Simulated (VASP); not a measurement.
# MnBr3 (Pm-3m) in VASP: further runs

MnBr3 is run at these levels: PBEsol+U; tasks: single point.

Program: VASP 6.6.1. These are calculated values, not measurements. Logs are shortened: lines on timing, memory, paths and dates and some standing lists are left out, and cuts for length are marked.

**1. The cell of the first run**

It takes space group Pm-3m (No. 221, cubic). The conventional cell has a = 5.245 Å, b = 5.245 Å, c = 5.245 Å, α = 90.00°, β = 90.00°, γ = 90.00°. Mn (site symmetry m-3m) has 6 Br at 2.62 Å within 3.5 Å. Within 3.5 Å of Br (site symmetry 4/mmm) lie 2 Mn at 2.62 Å.

**2. Single point, PBEsol+U, collinear spin, ferromagnetic start**

INCAR reads:

```
PREC = Accurate
ENCUT = 520
EDIFF = 1E-6
ISMEAR = 0
SIGMA = 0.05
LREAL = False
LASPH = True
NELM = 150
ALGO = Normal
ISIF = 2
LWAVE = False
LCHARG = False
ISPIN = 2
MAGMOM = 4 4 0 0 0 0 0 0
LORBIT = 11
LMAXMIX = 4
LDAU = True
LDAUTYPE = 2
LDAUL = 2 -1
LDAUU = 7 0
LDAUJ = 0 0
LDAUPRINT = 1
GGA = PS
NBANDS = 48
```

KPOINTS reads:

```
regular mesh
0
Gamma
  4 4 4
```

POSCAR reads:

```
MnBr3
1.0
    5.2445043200      0.0000000000      5.2445043200
    0.0000000000      5.2445043200      5.2445043200
    0.0000000000      0.0000000000     10.4890086400
Mn Br
2 6
Direct
    0.0000000000      0.0000000000      0.0000000000
    0.0000000000      0.0000000000      0.5000000000
    0.5000000000      0.0000000000      0.7500000000
    0.0000000000      0.0000000000      0.2500000000
    0.0000000000      0.5000000000      0.7500000000
    0.5000000000      0.0000000000      0.2500000000
    0.0000000000      0.0000000000      0.7500000000
    0.0000000000      0.5000000000      0.2500000000
```

Potentials or basis: VASP PAW PBE potentials, release 64 (Mn_pv, Br).

The run is started by

```sh
> cat potpaw_PBE.64/Mn_pv/POTCAR potpaw_PBE.64/Br/POTCAR > POTCAR
> mpirun -np 1 vasp_std > vasp.out
```

OUTCAR:

```text
PREC = Accurate
   ENCUT = 520
   EDIFF = 1E-6
   ISMEAR = 0
   LREAL = False
   LASPH = True
   NELM = 150
   ISIF = 2
   ISPIN = 2
   LORBIT = 11
   GGA = PS

 ion  position               nearest neighbor table
   1  0.000  0.000  0.000-   3 2.62   4 2.62   5 2.62   7 2.62   8 2.62   6 2.62
   2  0.000  0.000  0.500-   4 2.62   6 2.62   7 2.62   8 2.62   5 2.62   3 2.62
   3  0.500  0.000  0.750-   2 2.62   1 2.62
   4  0.000  0.000  0.250-   1 2.62   2 2.62
   5  0.000  0.500  0.750-   2 2.62   1 2.62
   6  0.500  0.000  0.250-   1 2.62   2 2.62
   7  0.000  0.000  0.750-   1 2.62   2 2.62
   8  0.000  0.500  0.250-   1 2.62   2 2.62

  LATTYP: Found a face centered cubic cell.
 ALAT       =    10.4890086400

  Lattice vectors:

 A1 = (   5.2445043200,  -5.2445043200,   0.0000000000)
 A2 = (   5.2445043200,   0.0000000000,   5.2445043200)
 A3 = (   0.0000000000,  -5.2445043200,   5.2445043200)

Analysis of symmetry for initial positions (statically):
=====================================================================
 Subroutine PRICEL returns following result:

  LATTYP: Found a simple cubic cell.
 ALAT       =     5.2445043200
[... 12 lines left out ...]
 Subroutine GETGRP returns: Found 48 space group operations
 (whereof 48 operations were pure point group operations)
 out of a pool of 48 trial point group operations.

The static configuration has the point symmetry O_h .

Analysis of symmetry for dynamics (positions and initial velocities):
=====================================================================
 Subroutine PRICEL returns following result:

  LATTYP: Found a simple cubic cell.
 ALAT       =     5.2445043200
[... 12 lines left out ...]
 Subroutine GETGRP returns: Found 48 space group operations
 (whereof 48 operations were pure point group operations)
 out of a pool of 48 trial point group operations.

The dynamic configuration has the point symmetry O_h .

Analysis of structural, dynamic, and magnetic symmetry:
=====================================================================
 Subroutine PRICEL returns following result:

  LATTYP: Found a simple cubic cell.
 ALAT       =     5.2445043200
[... 12 lines left out ...]
 Subroutine GETGRP returns: Found 48 space group operations
 (whereof 48 operations were pure point group operations)
 out of a pool of 48 trial point group operations.

The overall configuration has the point symmetry O_h .

 Subroutine INISYM returns: Found 48 space group operations
 (whereof 48 operations are pure point group operations),
 and found     2 'primitive' translations

----------------------------------------------------------------------------------------

[... 194 lines left out ...]
  free energy    TOTEN  =       -29.05702750 eV

  energy without entropy =      -29.05075057  energy(sigma->0) =      -29.05388903

 E-fermi :  -1.2573     XC(G=0):  -7.3977

 val. band max:       -1.3126170434   @ k =   0.2500   0.2500   0.0000
 cond. band min:      -1.2281095811   @ k =   0.0000   0.0000   0.2500
 fundamental gap:      0.0845074624
 Fermi energy:        -1.2572785553

 spin component 1

 k-point     1 :       0.0000    0.0000    0.0000
  band No.  band energies     occupation
      1     -50.9363      1.00000
      2     -50.9363      1.00000
      3     -50.9363      1.00000
      4     -50.9363      1.00000
      5     -50.9363      1.00000
      6     -50.9363      1.00000
[... 381 lines left out ...]
     45       7.0360      0.00000
     46       7.0360      0.00000
 Fermi energy:        -1.2572785553

 spin component 2

 k-point     1 :       0.0000    0.0000    0.0000
  band No.  band energies     occupation
      1     -46.0480      1.00000
      2     -46.0480      1.00000
      3     -46.0480      1.00000
      4     -46.0479      1.00000
      5     -46.0479      1.00000
      6     -46.0479      1.00000
[... 381 lines left out ...]
     45       7.3977      0.00000
     46       7.3977      0.00000
 [bands above 46 left out]

------------------------ aborting loop because EDIFF is reached ----------------------------------------

  FORCE on cell =-STRESS in cart. coord.  units (eV):
  Direction    XX          YY          ZZ          XY          YZ          ZX
  --------------------------------------------------------------------------------------
  -------------------------------------------------------------------------------------
  Total       -0.4790806     -0.4790806     -0.4790806     -0.0000000      0.0000000      0.0000000
  in kB       -2.6605769     -2.6605769     -2.6605769     -0.0000000      0.0000000      0.0000000
  external PRESSURE =      -2.6605769 kB  Pullay stress =       0.0000000 kB

 VOLUME and BASIS-vectors are now :
 -----------------------------------------------------------------------------
  energy-cutoff  :      520.00
  volume of cell :      288.50
      direct lattice vectors                 reciprocal lattice vectors
     5.244504320  0.000000000  5.244504320     0.190675789  0.000000000  0.000000000
     0.000000000  5.244504320  5.244504320     0.000000000  0.190675789  0.000000000
     0.000000000  0.000000000 10.489008640    -0.095337895 -0.095337895  0.095337895

 POSITION                                       TOTAL-FORCE (eV/Angst)
 -----------------------------------------------------------------------------------
      0.00000      0.00000      0.00000        -0.000000      0.000000      0.000000
      0.00000      0.00000      5.24450        -0.000000      0.000000     -0.000000
      2.62225      0.00000     10.48901         0.000000      0.000000     -0.000000
      0.00000      0.00000      2.62225         0.000000      0.000000      0.000000
      0.00000      2.62225     10.48901        -0.000000     -0.000000     -0.000000
      2.62225      0.00000      5.24450         0.000000      0.000000      0.000000
      0.00000      0.00000      7.86676         0.000000      0.000000      0.000000
      0.00000      2.62225      5.24450         0.000000      0.000000      0.000000
 -----------------------------------------------------------------------------------
    total drift:                               -0.000000     -0.000000      0.000000

  FREE ENERGIE OF THE ION-ELECTRON SYSTEM (eV)
  ---------------------------------------------------
  free  energy   TOTEN  =       -29.0570275029 eV

  energy  without entropy=      -29.0507505667  energy(sigma->0) =      -29.05388903

 total charge

# of ion       s       p       d       tot
------------------------------------------
    1        0.218   6.171   4.866  11.255
    2        0.218   6.171   4.866  11.255
    3        1.607   3.194   0.010   4.811
    4        1.607   3.194   0.010   4.811
    5        1.607   3.194   0.010   4.811
    6        1.607   3.194   0.010   4.811
    7        1.607   3.194   0.010   4.811
    8        1.607   3.194   0.010   4.811
--------------------------------------------------
tot         10.077  31.505   9.792  51.374

 magnetization (x)

# of ion       s       p       d       tot
------------------------------------------
    1        0.040   0.034   4.551   4.625
    2        0.040   0.034   4.551   4.625
    3        0.005  -0.002   0.004   0.006
    4        0.005  -0.002   0.004   0.006
    5        0.005  -0.002   0.004   0.006
    6        0.005  -0.002   0.004   0.006
    7        0.005  -0.002   0.004   0.006
    8        0.005  -0.002   0.004   0.006
--------------------------------------------------
tot          0.106   0.054   9.127   9.287
```

OSZICAR:

```text
N       E                     dE             d eps       ncg     rms          rms(c)
DAV:   1     0.592594975940E+03    0.59259E+03   -0.32257E+04  1752   0.125E+03
DAV:   2     0.334050883608E+02   -0.55919E+03   -0.53640E+03  1888   0.291E+02
DAV:   3    -0.273859962756E+02   -0.60791E+02   -0.60069E+02  1848   0.974E+01
DAV:   4    -0.288189696114E+02   -0.14330E+01   -0.14310E+01  1800   0.166E+01
DAV:   5    -0.288398016360E+02   -0.20832E-01   -0.20830E-01  1832   0.213E+00    0.173E+01
DAV:   6    -0.282518669553E+02    0.58793E+00   -0.39767E+01  1856   0.508E+01    0.310E+01
DAV:   7    -0.292176399841E+02   -0.96577E+00   -0.65957E+00  1640   0.155E+01    0.138E+01
DAV:   8    -0.290446600189E+02    0.17298E+00   -0.86152E-01  1936   0.670E+00    0.782E+00
DAV:   9    -0.290578010481E+02   -0.13141E-01   -0.71860E-01  1768   0.585E+00    0.139E+00
DAV:  10    -0.290561232421E+02    0.16778E-02   -0.53856E-02  1648   0.143E+00    0.824E-01
DAV:  11    -0.290566515661E+02   -0.52832E-03   -0.12204E-02  1720   0.651E-01    0.273E-01
DAV:  12    -0.290569798905E+02   -0.32832E-03   -0.18799E-03  1768   0.206E-01    0.110E-01
DAV:  13    -0.290570266710E+02   -0.46781E-04   -0.17642E-04  1656   0.828E-02    0.358E-02
DAV:  14    -0.290570241209E+02    0.25501E-05   -0.50667E-05  1720   0.378E-02    0.186E-02
DAV:  15    -0.290570267617E+02   -0.26408E-05   -0.56623E-06  1568   0.117E-02    0.548E-03
DAV:  16    -0.290570275029E+02   -0.74123E-06   -0.14412E-06  1288   0.564E-03
   1 F= -.29057028E+02 E0= -.29053889E+02  d E =-.627694E-02  mag=     9.7703
```

Run time: 12 min. Hardware: 1 thread of Intel Xeon 8259CL, shared host; peak memory 0.81 GiB.

Results:

- Free energy: -29.0570 eV
- Pressure: -0.3 GPa
- Net moment: 9.77 μB per cell
- Site moments: Mn +4.62; Br +0.01 μB
- Valence electrons inside the program's atomic spheres: Mn 11.26; Br 4.81

Levels at points of the mesh, in eV from the Fermi level:
Spin up:
| k point | band 36 | band 37 | band 38 | band 39 | band 40 | band 41 |
| --- | --- | --- | --- | --- | --- | --- |
| (0.00, 0.00, 0.00) | 0.18 | 0.18 | 0.18 | 0.42 | 0.42 | 2.34 |
| (0.50, 0.00, 0.00) | -0.79 | -0.46 | -0.46 | 0.18 | 0.41 | 5.28 |
| (0.00, 0.00, 0.50) | -0.25 | -0.09 | -0.09 | -0.09 | -0.09 | 4.62 |
Spin down:
| k point | band 26 | band 27 | band 28 | band 29 | band 30 | band 31 | band 32 | band 33 |
| --- | --- | --- | --- | --- | --- | --- | --- | --- |
| (0.00, 0.00, 0.00) | -0.33 | -0.33 | 0.24 | 0.24 | 0.24 | 3.77 | 4.46 | 4.46 |
| (0.50, 0.00, 0.00) | -1.05 | -0.73 | -0.42 | -0.42 | 0.23 | 4.51 | 4.54 | 4.86 |
| (0.00, 0.00, 0.50) | -0.26 | -0.26 | -0.26 | -0.19 | -0.19 | 4.90 | 4.90 | 5.17 |

Eigenvalues of the final occupation matrices:
```tsv
site	spin	trace	eigenvalues
site 1 d	1	4.72	0.94 0.94 0.95 0.95 0.95
site 1 d	2	0.16	0.02 0.02 0.02 0.06 0.06
site 2 d	1	4.72	0.94 0.94 0.95 0.95 0.95
site 2 d	2	0.16	0.02 0.02 0.02 0.06 0.06
```

Caveat: the PAW data sets were made with another functional, which shifts forces and pressure a little. The state reached can hang on the start; a lower one may exist.

**3. Single point, PBEsol+U, collinear spin, ferromagnetic start**

INCAR reads:

```
SYSTEM = MnBr3
PREC = Accurate ; ENCUT = 520
EDIFF = 1E-7 ; ISMEAR = 0
SIGMA = 0.05 ; LREAL = .False.
LASPH = .True. ; NELM = 150
ALGO = Normal ; ISIF = 2
LWAVE = .False. ; LCHARG = .True.
ISPIN = 2 ; MAGMOM = 4.98 4.98 0 0 0 0 0 0
LORBIT = 11 ; LMAXMIX = 4
LDAU = .True. ; LDAUTYPE = 2
LDAUL = 2 -1 ; LDAUU = 7 0
LDAUJ = 0 0 ; LDAUPRINT = 1
GGA = PS ; LELF = .True.
LVHAR = .True. ; NBANDS = 48
```

KPOINTS reads:

```
Automatic mesh
0
Gamma
  4 4 4
  0 0 0
```

POSCAR is that of step 2.

Potentials or basis: VASP PAW PBE potentials, release 64 (Mn_pv, Br).

The run is started by

```sh
> cat potpaw_PBE.64/Mn_pv/POTCAR potpaw_PBE.64/Br/POTCAR > POTCAR
> mpirun -np 1 vasp_std > vasp.out
```

Run time: 16 min. Hardware: 1 thread of Intel Xeon 8259CL, shared host; peak memory 0.81 GiB.

Results (log left out):

```yaml
Free_energy: -29.0570 eV
Pressure: -0.3 GPa
Net_moment: 9.77 μB per cell
Site_moments: Mn +4.62; Br +0.01 μB
Valence_electrons_inside_the_program's_atomic_spheres: Mn 11.26; Br 4.81
```

Levels at points of the mesh, in eV from the Fermi level:
Spin up:
| k point | band 34 | band 35 | band 36 | band 37 | band 38 | band 39 | band 40 | band 41 | band 42 | band 43 |
| --- | --- | --- | --- | --- | --- | --- | --- | --- | --- | --- |
| (0.00, 0.00, 0.00) | -0.37 | -0.37 | 0.18 | 0.18 | 0.18 | 0.42 | 0.42 | 2.34 | 5.82 | 6.07 |
| (0.50, 0.00, 0.00) | -0.79 | -0.79 | -0.79 | -0.46 | -0.46 | 0.18 | 0.41 | 5.28 | 7.05 | 7.05 |
| (0.00, 0.00, 0.50) | -1.05 | -0.25 | -0.25 | -0.09 | -0.09 | -0.09 | -0.09 | 4.62 | 4.62 | 7.32 |
Spin down:
| k point | band 26 | band 27 | band 28 | band 29 | band 30 | band 31 | band 32 | band 33 |
| --- | --- | --- | --- | --- | --- | --- | --- | --- |
| (0.00, 0.00, 0.00) | -0.33 | -0.33 | 0.24 | 0.24 | 0.24 | 3.77 | 4.46 | 4.46 |
| (0.50, 0.00, 0.00) | -1.05 | -0.73 | -0.42 | -0.42 | 0.23 | 4.51 | 4.54 | 4.86 |
| (0.00, 0.00, 0.50) | -0.26 | -0.26 | -0.26 | -0.19 | -0.19 | 4.91 | 4.91 | 5.17 |

Eigenvalues of the final occupation matrices:
```
    site  spin  trace               eigenvalues
site 1 d     1   4.72  0.94 0.94 0.95 0.95 0.95
site 1 d     2   0.16  0.02 0.02 0.02 0.06 0.06
site 2 d     1   4.72  0.94 0.94 0.95 0.95 0.95
site 2 d     2   0.16  0.02 0.02 0.02 0.06 0.06
```

Caveat: the PAW data sets were made with another functional, which shifts forces and pressure a little.
